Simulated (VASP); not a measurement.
# MgCl4 (P-3m1) in VASP: single point with PBE

Aim: the single point of MgCl4 with PBE.

Program: VASP 6.6.1. These are calculated values, not measurements. Logs are shortened: lines on timing, memory, paths and dates and some standing lists are left out, and cuts for length are marked.

### 1 The cell of the first run

It takes space group P-3m1 (No. 164, trigonal). The conventional cell has a = 3.759 Å, b = 3.759 Å, c = 11.524 Å, α = 90.00°, β = 90.00°, γ = 120.00°. Within 3.4 Å of Mg (site symmetry -3m) lie 6 Cl at 2.55 Å. Cl (site symmetry 3m) has 1 Cl at 2.00 Å within 2.7 Å. Cl (site symmetry 3m) has 3 Mg at 2.55 Å and 3 Cl at 3.45 Å within 3.5 Å.

### 2 Single point, PBE

File INCAR:

```
SYSTEM = MgCl4
ALGO = Normal
EDIFF = 1E-6
ENCUT = 600
GGA = PE
GGA_COMPAT = .FALSE.
ISIF = 2
ISMEAR = 0
LASPH = .TRUE.
LCHARG = .FALSE.
LREAL = .FALSE.
LWAVE = .FALSE.
NBANDS = 23
NELM = 120
PREC = Accurate
SIGMA = 0.1
```

File KPOINTS:

```
k-points
0
G
  6 6 2
  0 0 0
```

File POSCAR:

```
MgCl4
1.0
    3.7594436357      0.0000000000      0.0000000000
   -1.8797218178      3.2557736926      0.0000000000
    0.0000000000      0.0000000000     11.5238303169
Mg Cl
1 4
Direct
    0.0000000000      0.0000000000      0.0000000000
    0.0000000000      0.0000000000      0.4131743566
    0.0000000000      0.0000000000      0.5868256434
    0.6666666667      0.3333333333      0.8833840232
    0.3333333333      0.6666666667      0.1166159768
```

Potentials or basis: VASP PAW PBE potentials, release 64 (Mg, Cl).

Command:

```console
$ cat potpaw_PBE.64/Mg/POTCAR potpaw_PBE.64/Cl/POTCAR > POTCAR
$ mpirun -np 1 vasp_std > vasp.out
```

OUTCAR:

```text
SYSTEM = MgCl4
   EDIFF = 1E-6
   ENCUT = 600
   GGA = PE
   ISIF = 2
   ISMEAR = 0
   LASPH = .TRUE.
   LREAL = .FALSE.
   NELM = 120
   PREC = Accurate

 ion  position               nearest neighbor table
   1  0.000  0.000  0.000-   4 2.55   5 2.55   5 2.55   4 2.55   4 2.55   5 2.55
   2  0.000  0.000  0.413-   3 2.00
   3  0.000  0.000  0.587-   2 2.00
   4  0.667  0.333  0.883-   1 2.55   1 2.55   1 2.55
   5  0.333  0.667  0.117-   1 2.55   1 2.55   1 2.55

  LATTYP: Found a hexagonal cell.
 ALAT       =     3.7594436357
 C/A-ratio  =     3.0653020589

  Lattice vectors:

 A1 = (   3.7594436357,   0.0000000000,   0.0000000000)
 A2 = (  -1.8797218178,   3.2557736926,   0.0000000000)
 A3 = (   0.0000000000,   0.0000000000,  11.5238303169)

Analysis of symmetry for initial positions (statically):
=====================================================================
 Subroutine PRICEL returns:
 Original cell was already a primitive cell.

 Routine SETGRP: Setting up the symmetry group for a
 hexagonal supercell.

 Subroutine GETGRP returns: Found 12 space group operations
 (whereof 12 operations were pure point group operations)
 out of a pool of 24 trial point group operations.

The static configuration has the point symmetry D_3d.

Analysis of symmetry for dynamics (positions and initial velocities):
=====================================================================
 Subroutine PRICEL returns:
 Original cell was already a primitive cell.

 Routine SETGRP: Setting up the symmetry group for a
 hexagonal supercell.

 Subroutine GETGRP returns: Found 12 space group operations
 (whereof 12 operations were pure point group operations)
 out of a pool of 24 trial point group operations.

The dynamic configuration has the point symmetry D_3d.

 Subroutine INISYM returns: Found 12 space group operations
 (whereof 12 operations are pure point group operations),
 and found     1 'primitive' translations

----------------------------------------------------------------------------------------

                                     Primitive cell

  volume of cell :     141.0505

  direct lattice vectors                    reciprocal lattice vectors
     3.759443636  0.000000000  0.000000000     0.265996806  0.153573328  0.000000000
    -1.879721818  3.255773693  0.000000000     0.000000000  0.307146655  0.000000000
     0.000000000  0.000000000 11.523830317     0.000000000  0.000000000  0.086776703

  length of vectors
     3.759443636  3.759443636 11.523830317     0.307146655  0.307146655  0.086776703

  position of ions in fractional coordinates (direct lattice)
     0.000000000  0.000000000  0.000000000
     0.000000000  0.000000000  0.413174357
     0.000000000  0.000000000  0.586825643
     0.666666667  0.333333333  0.883384023
     0.333333333  0.666666667  0.116615977

  ion indices of the primitive-cell ions
   primitive index   ion index
                 1           1
                 2           2
                 3           3
                 4           4
                 5           5

----------------------------------------------------------------------------------------

 KPOINTS: k-points

Automatic generation of k-mesh.
 Grid dimensions read from file:
 generate k-points for:    6    6    2

 Generating k-lattice:

  Cartesian coordinates                     Fractional coordinates (reciprocal lattice)
     0.044332801  0.025595555  0.000000000     0.166666667 -0.000000000  0.000000000
     0.000000000  0.051191109  0.000000000     0.000000000  0.166666667  0.000000000
     0.000000000  0.000000000  0.043388351     0.000000000  0.000000000  0.500000000

  Length of vectors
     0.051191109  0.051191109  0.043388351

  Shift w.r.t. Gamma in fractional coordinates (k-lattice)
     0.000000000  0.000000000  0.000000000

 Subroutine IBZKPT returns following result:
 ===========================================

 Found     14 irreducible k-points:

 Following reciprocal coordinates:
            Coordinates               Weight
  0.000000  0.000000  0.000000      1.000000
  0.166667  0.000000  0.000000      6.000000
  0.333333 -0.000000  0.000000      6.000000
  0.500000  0.000000  0.000000      3.000000
  0.166667  0.166667  0.000000      6.000000
  0.333333  0.166667  0.000000     12.000000
  0.333333  0.333333  0.000000      2.000000
  0.000000  0.000000  0.500000      1.000000
  0.166667  0.000000  0.500000      6.000000
  0.333333 -0.000000  0.500000      6.000000
  0.500000  0.000000  0.500000      3.000000
  0.166667  0.166667  0.500000      6.000000
  0.333333  0.166667  0.500000     12.000000
  0.333333  0.333333  0.500000      2.000000
   k-points           NKPTS =     14   k-points in BZ     NKDIM =     14   number of bands    NBANDS=     23
   number of dos      NEDOS =    301   number of ions     NIONS =      5
   total plane-waves  NPLWV =  86400
   dimension x,y,z NGX =    30 NGY =   30 NGZ =   96
   dimension x,y,z NGXF=    60 NGYF=   60 NGZF=  192
   ions per type =               1   4
   NGX,Y,Z   is equivalent  to a cutoff of  13.27, 13.27, 13.85 a.u.
   NGXF,Y,Z  is equivalent  to a cutoff of  26.53, 26.53, 27.70 a.u.
 SYSTEM =  MgCl4
   PREC   = accura    normal or accurate (medium, high low for compatibility)
   ISTART =      0    job   : 0-new  1-cont  2-samecut
   ICHARG =      2    charge: 1-file 2-atom 10-const
   ISPIN  =      1    spin polarized calculation?
   LNONCOLLINEAR =      F non collinear calculations
   LSORBIT =      F    spin-orbit coupling
   LASPH  =      T    aspherical Exc in radial PAW
   ENCUT  =  600.0 eV  44.10 Ry    6.64 a.u.   7.51  7.51 23.02*2*pi/ulx,y,z
   NELM   =    120;   NELMIN=  2; NELMDL= -5     # of ELM steps
   EDIFF  = 0.1E-05   stopping-criterion for ELM
   LREAL  =      F    real-space projection
   EDIFFG = 0.1E-04   stopping-criterion for IOM
   NSW    =      0    number of steps for IOM
   IBRION =     -1    ionic relax: 0-MD 1-quasi-New 2-CG
   NFREE  =      0    steps in history (QN), initial steepest desc. (CG)
   ISIF   =      2    stress and relaxation
   ISYM   =      2    0-nonsym 1-usesym 2-fastsym
   POTIM  = 0.5000    time-step for ionic-motion
   TEBEG  =    0.0;   TEEND  =   0.0 temperature during run
   PSTRESS=    0.0 pullay stress
   NELECT =      30.0000    total number of electrons
   NUPDOWN=      -1.0000    fix difference up-down
   EMIN   =  10.00;   EMAX   =-10.00  energy-range for DOS
   EFERMI =   0.00;   METHOD = LEGACY
   ISMEAR =     0;   SIGMA  =   0.10  broadening in eV -4-tet -1-fermi 0-gaus
   EFERMI_NEDOS =   21; number of points for ismear=-14 and -15
   IALGO  =     38    algorithm
   IMIX   =      4    mixing-type and parameters
     AMIX     =   0.40;   BMIX     =  1.00
     AMIX_MAG =   1.60;   BMIX_MAG =  1.00
  volume/ion in A,a.u.               =      28.21       190.37
  Fermi-wavevector in a.u.,A,eV,Ry     =   0.977216  1.846670 12.992887  0.954950
  Thomas-Fermi vector in A             =   2.107896
   LORBIT       =      0    0 simple, 1 ext, 2 COOP (PROOUT), +10 PAW based schemes
   GGA     = PE    functional components
   LHFCALC =     F    Hartree Fock is set to
   AEXX    =    0.0000 exact exchange contribution
   IVDW    =     0    specifies the selected vdW correction
   LEPSILON=     F    determine dielectric tensor
   LRPA    =     F    only Hartree local field effects (RPA)
 non-spin polarized calculation
 Gauss-broadening in eV      SIGMA  =   0.10
  energy-cutoff  :      600.00
  volume of cell :      141.05
 maximum number of plane-waves:      4746
   NGX = 15   NGY = 15   NGZ = 47

 number of electron      29.9999994 magnetization

 Free energy of the ion-electron system (eV)
  ---------------------------------------------------
  ext. energy  EPLUGINS =         0.00000000
  ---------------------------------------------------
  free energy    TOTEN  =       -14.29808238 eV

  energy without entropy =      -14.29808238  energy(sigma->0) =      -14.29808238

 E-fermi :   0.6926     XC(G=0):  -7.5778

 val. band max:        0.2240449791   @ k =   0.0000   0.0000   0.5000
 cond. band min:       2.2089011589   @ k =   0.0000   0.0000   0.5000
 fundamental gap:      1.9848561798
 Fermi energy:         0.6926177597

 k-point     1 :       0.0000    0.0000    0.0000
  band No.  band energies     occupation
      1     -16.6857      2.00000
      2     -15.2487      2.00000
      3     -14.5938      2.00000
      4     -12.5478      2.00000
      5      -5.2749      2.00000
      6      -4.1513      2.00000
[... 15 lines left out ...]
     22       8.2814      0.00000
     23       8.8709      0.00000

 k-point     2 :       0.1667    0.0000    0.0000
  band No.  band energies     occupation
      1     -16.6403      2.00000
      2     -15.1310      2.00000
      3     -14.5501      2.00000
      4     -12.4946      2.00000
      5      -5.2102      2.00000
      6      -4.1333      2.00000
[... 15 lines left out ...]
     22       8.5721      0.00000
     23       8.9402      0.00000

 k-point     3 :       0.3333   -0.0000    0.0000
  band No.  band energies     occupation
      1     -16.5470      2.00000
      2     -14.8575      2.00000
      3     -14.4833      2.00000
      4     -12.3845      2.00000
      5      -5.0805      2.00000
      6      -4.4877      2.00000
[... 15 lines left out ...]
     22       8.7937      0.00000
     23       9.0208      0.00000

 k-point     4 :       0.5000    0.0000    0.0000
  band No.  band energies     occupation
      1     -16.4991      2.00000
      2     -14.6716      2.00000
      3     -14.4893      2.00000
      4     -12.3275      2.00000
      5      -5.0467      2.00000
      6      -4.8322      2.00000
[... 15 lines left out ...]
     22       8.9853      0.00000
     23       9.0054      0.00000

 k-point     5 :       0.1667    0.1667    0.0000
  band No.  band energies     occupation
      1     -16.5707      2.00000
      2     -14.9341      2.00000
      3     -14.4943      2.00000
      4     -12.4125      2.00000
      5      -5.1125      2.00000
      6      -4.2715      2.00000
[... 15 lines left out ...]
     22       8.5823      0.00000
     23       8.6427      0.00000

 k-point     6 :       0.3333    0.1667    0.0000
  band No.  band energies     occupation
      1     -16.4993      2.00000
      2     -14.6844      2.00000
      3     -14.4774      2.00000
      4     -12.3278      2.00000
      5      -5.0259      2.00000
      6      -4.6385      2.00000
[... 15 lines left out ...]
     22       8.7369      0.00000
     23       8.9531      0.00000

 k-point     7 :       0.3333    0.3333    0.0000
  band No.  band energies     occupation
      1     -16.4753      2.00000
      2     -14.5351      2.00000
      3     -14.5351      2.00000
      4     -12.2991      2.00000
      5      -4.9993      2.00000
      6      -4.4782      2.00000
[... 15 lines left out ...]
     22       8.5757      0.00000
     23       8.8520      0.00000

 k-point     8 :       0.0000    0.0000    0.5000
  band No.  band energies     occupation
      1     -16.6856      2.00000
      2     -15.2498      2.00000
      3     -14.5923      2.00000
      4     -12.5488      2.00000
      5      -5.2397      2.00000
      6      -4.2261      2.00000
[... 15 lines left out ...]
     22       8.4434      0.00000
     23       8.4881      0.00000

 k-point     9 :       0.1667    0.0000    0.5000
  band No.  band energies     occupation
      1     -16.6402      2.00000
      2     -15.1318      2.00000
      3     -14.5490      2.00000
      4     -12.4952      2.00000
      5      -5.1895      2.00000
      6      -4.1766      2.00000
[... 15 lines left out ...]
     22       8.5718      0.00000
     23       9.0270      0.00000

 k-point    10 :       0.3333   -0.0000    0.5000
  band No.  band energies     occupation
      1     -16.5470      2.00000
      2     -14.8579      2.00000
      3     -14.4829      2.00000
      4     -12.3846      2.00000
      5      -5.0842      2.00000
      6      -4.4873      2.00000
[... 15 lines left out ...]
     22       8.8263      0.00000
     23       9.0350      0.00000

 k-point    11 :       0.5000    0.0000    0.5000
  band No.  band energies     occupation
      1     -16.4991      2.00000
      2     -14.6715      2.00000
      3     -14.4895      2.00000
      4     -12.3275      2.00000
      5      -5.0267      2.00000
      6      -4.8770      2.00000
[... 15 lines left out ...]
     22       8.8961      0.00000
     23       9.0346      0.00000

 k-point    12 :       0.1667    0.1667    0.5000
  band No.  band energies     occupation
      1     -16.5707      2.00000
      2     -14.9346      2.00000
      3     -14.4937      2.00000
      4     -12.4128      2.00000
      5      -5.1104      2.00000
      6      -4.2744      2.00000
[... 15 lines left out ...]
     22       8.7325      0.00000
     23       8.8706      0.00000

 k-point    13 :       0.3333    0.1667    0.5000
  band No.  band energies     occupation
      1     -16.4993      2.00000
      2     -14.6844      2.00000
      3     -14.4774      2.00000
      4     -12.3278      2.00000
      5      -5.0217      2.00000
      6      -4.6559      2.00000
[... 15 lines left out ...]
     22       8.9372      0.00000
     23       9.1577      0.00000

 k-point    14 :       0.3333    0.3333    0.5000
  band No.  band energies     occupation
      1     -16.4753      2.00000
      2     -14.5351      2.00000
      3     -14.5351      2.00000
      4     -12.2991      2.00000
      5      -4.9822      2.00000
      6      -4.5091      2.00000
[... 15 lines left out ...]
     22       8.7232      0.00000
     23       8.7232      0.00000

------------------------ aborting loop because EDIFF is reached ----------------------------------------

  FORCE on cell =-STRESS in cart. coord.  units (eV):
  Direction    XX          YY          ZZ          XY          YZ          ZX
  --------------------------------------------------------------------------------------
  -------------------------------------------------------------------------------------
  Total       -0.2147033     -0.2147033     -0.2906365     -0.0000000      0.0000000     -0.0000000
  in kB       -2.4387913     -2.4387913     -3.3013089     -0.0000000      0.0000000     -0.0000000
  external PRESSURE =      -2.7262972 kB  Pullay stress =       0.0000000 kB

 VOLUME and BASIS-vectors are now :
 -----------------------------------------------------------------------------
  energy-cutoff  :      600.00
  volume of cell :      141.05
      direct lattice vectors                 reciprocal lattice vectors
     3.759443636  0.000000000  0.000000000     0.265996806  0.153573328  0.000000000
    -1.879721818  3.255773693  0.000000000     0.000000000  0.307146655  0.000000000
     0.000000000  0.000000000 11.523830317     0.000000000  0.000000000  0.086776703

 POSITION                                       TOTAL-FORCE (eV/Angst)
 -----------------------------------------------------------------------------------
      0.00000      0.00000      0.00000        -0.000000      0.000000      0.000000
      0.00000      0.00000      4.76135        -0.000000     -0.000000      0.197940
      0.00000      0.00000      6.76248        -0.000000      0.000000     -0.197940
      1.87972      1.08526     10.17997        -0.000000      0.000000      0.040098
     -0.00000      2.17052      1.34386         0.000000     -0.000000     -0.040098
 -----------------------------------------------------------------------------------
    total drift:                                0.000000     -0.000000      0.000000

  FREE ENERGIE OF THE ION-ELECTRON SYSTEM (eV)
  ---------------------------------------------------
  free  energy   TOTEN  =       -14.2980823783 eV

  energy  without entropy=      -14.2980823783  energy(sigma->0) =      -14.29808238
```

Wall time 2.1 min (1 thread of Intel Xeon 8481C, shared host); peak memory 0.28 GiB.

Results:

| Item | Value |
| --- | --- |
| Free energy | -14.2981 eV |
| Pressure | -0.3 GPa |
| Largest force | 0.198 eV/Å |
| Band gap on the k mesh | 1.98 eV |

Forces on the atoms (eV/Å):
```
Mg   0.000  0.000  0.000
Cl   0.000  0.000  0.198
Cl   0.000  0.000 -0.198
Cl   0.000  0.000  0.040
Cl   0.000  0.000 -0.040
```

Caveat: this functional lacks dispersion, which binds layers or chains, so the pressure and a relaxed spacing across them are unreliable.
